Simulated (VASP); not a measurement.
Al30Si (a cell with a defect): single point with PBE+D3(BJ)

Al30Si (a cell with a defect):

```xyz
31
Lattice="8.1000 0.0000 0.0000 0.0000 8.1000 0.0000 0.0000 0.0000 8.1000" Properties=species:S:1:pos:R:3 pbc="T T T"
Al    4.0639   -0.0013    0.0181
Al    6.0750    2.0066    0.0184
Al   -0.0139   -0.0013    0.0181
Al    2.0250    2.0231    0.0019
Al    4.0420    4.0536   -0.0029
Al    6.0750    6.0917    0.0058
Al    2.0250    0.0008    2.0242
Al    4.0639    2.0069    2.0263
Al    6.0750    4.0539    2.0389
Al    4.0978   -0.0138    4.0279
Al    6.0750    2.0192    4.0333
Al    6.0750   -0.0139    6.0711
Al    0.0080    4.0536   -0.0029
Al    2.0250    6.0713   -0.0034
Al   -0.0139    2.0069    2.0263
Al    2.0250    4.0510    2.0237
Al    4.0978    6.0971    2.0388
Al   -0.0478   -0.0138    4.0279
Al    2.0250    2.0284    4.0537
Al    4.0537    4.0606    4.0541
Al    2.0250    0.0013    6.0740
Al    4.0420    2.0279    6.0714
Al    6.0750    4.0641    6.0609
Al   -0.0478    6.0971    2.0388
Al   -0.0037    4.0606    4.0541
Al    2.0250    6.0717    4.0533
Al    0.0080    2.0279    6.0714
Al    2.0250    4.0552    6.0698
Al    4.0537    6.0709    6.0644
Al   -0.0037    6.0709    6.0644
Si    6.0750   -2.0283    4.0533
```

- Program: VASP 6.6.1
- Task: single point
- Functional: PBE
- Dispersion: D3(BJ)
- Potentials or basis: VASP PAW PBE potentials, release 64 (Al, Si)
- Cutoff: 520 eV
- k mesh: 3 × 3 × 3
- Occupations: gaussian, width 0.15 eV
- Spin: no spin polarisation

| Item | Value |
| --- | --- |
| Pressure | -4.7 GPa |
| Largest force | 0.007 eV/Å |
| Band gap on the k mesh | zero (bands 47 and 48 overlap by 0.31 eV) |
| Dispersion energy per atom | -0.324 eV |

Forces in eV/Å, atoms in the order of the input:
```
Al   0.000  0.000  0.004
Al   0.000 -0.005  0.005
Al   0.000  0.000  0.004
Al   0.000  0.000  0.000
Al  -0.005  0.003 -0.002
Al   0.000  0.003 -0.003
Al   0.000 -0.003  0.003
Al   0.000 -0.004  0.000
Al   0.000 -0.006  0.005
Al   0.005  0.000  0.000
Al   0.000  0.003 -0.003
Al   0.000 -0.005  0.006
Al   0.005  0.003 -0.002
Al   0.000 -0.005 -0.001
Al   0.000 -0.004  0.000
Al   0.000  0.001  0.000
Al   0.005  0.000  0.000
Al  -0.005  0.000  0.000
Al   0.000  0.001  0.005
Al  -0.002  0.005  0.002
Al   0.000  0.000 -0.001
Al  -0.005  0.002 -0.003
Al   0.000  0.004 -0.004
Al  -0.005  0.000  0.000
Al   0.002  0.005  0.002
Al   0.000 -0.002  0.002
Al   0.005  0.002 -0.003
Al   0.000  0.004 -0.004
Al  -0.002 -0.002 -0.005
Al   0.002 -0.002 -0.005
Si   0.000  0.005 -0.005
```

Stress tensor (GPa, compression positive):
```
-5.01  0.00  0.00
 0.00 -4.59  0.08
 0.00  0.08 -4.59
```

Levels at points of the mesh, in eV from the Fermi level:
| k point | band 43 | band 44 | band 45 | band 46 | band 47 | band 48 | band 49 | band 50 | band 51 | band 52 |
| --- | --- | --- | --- | --- | --- | --- | --- | --- | --- | --- |
| (0.00, 0.00, 0.00) | -0.39 | -0.34 | -0.33 | 0.29 | 0.35 | 0.40 | 0.42 | 0.46 | 0.48 | 0.51 |

It took 3.9 min on 1 thread of Intel(R) Xeon(R) 6975P-C (Granite Rapids) (shared host), peak memory 0.55 GiB.
